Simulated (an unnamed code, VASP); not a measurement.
## TiAl3: VASP beside the unnamed code

```
Ti Al
1.0
    -3.91052    0.00000    0.00000
     0.00000    3.91052    3.91052
     0.00000    3.91052   -3.91052
Ti Al
2 6
Direct
  0.00000 0.48995 0.48995
  0.00000 0.01005 0.01005
  0.50000 0.72699 0.77301
  0.50000 0.27301 0.22699
  0.50000 0.72699 0.22699
  0.50000 0.27301 0.77301
  0.00000 0.50677 0.99323
  0.00000 0.99323 0.50677
```

Change from the starting cell: mode 4 frozen in at -0.079 Å and mode 18 at -0.180 Å (largest displacements).

Alike in both runs: task single point; functional LDA; k mesh 10 × 8 × 8; occupations gaussian, width 0.15 eV; no spin polarisation.

|  | VASP | unnamed code |
| --- | --- | --- |
| version | VASP 6.6.1 | unnamed code |
| potentials or method | VASP PAW LDA potentials, release 64 (Ti_sv, Al), cutoff 520 eV | scalar-relativistic, plane waves, PAW |
| valence electrons in the cell | 42 | 42 |

The unnamed code gave:

* gap on the k mesh at the Fermi level (eV): none
* pressure (GPa): 2.6
* traceless stress, the component that is largest in VASP (GPa): -1.37
* rms of the force components (eV/Å): 0.753

Problem. Estimate VASP's values.

Solution. gap on the k mesh at the Fermi level (eV): none; pressure (GPa): 2.8; traceless stress, the component that is largest in VASP (GPa): -1.38; rms of the force components (eV/Å): 0.760.

LDA's correlation is that of Perdew and Zunger in VASP and of Perdew and Wang (1992) in the unnamed code. Atom by atom the forces differ by 0.006 eV/Å (rms over components). A gap of «none» marks a metal or a gap that the smearing closes.

Cost of the runs:

|  | VASP | unnamed code |
| --- | --- | --- |
| wall time | not given | 26 s |
| run on | 1 core | 4 threads |
| processor | Intel Xeon 6975P-C (Granite Rapids) | Arm Neoverse N1 |
| launch command | `mpirun -np 1 vasp_std > vasp.out` | `dft run input.yaml --threads 4 --pin off --max-ram 8192MiB --backend cpu --events-out ev --progress --plain --runs-dir out` |

Each time is that of a single run on a host shared with other jobs, which can slow it. A run may also have computed things that aren't shown. The unnamed code was a development build.
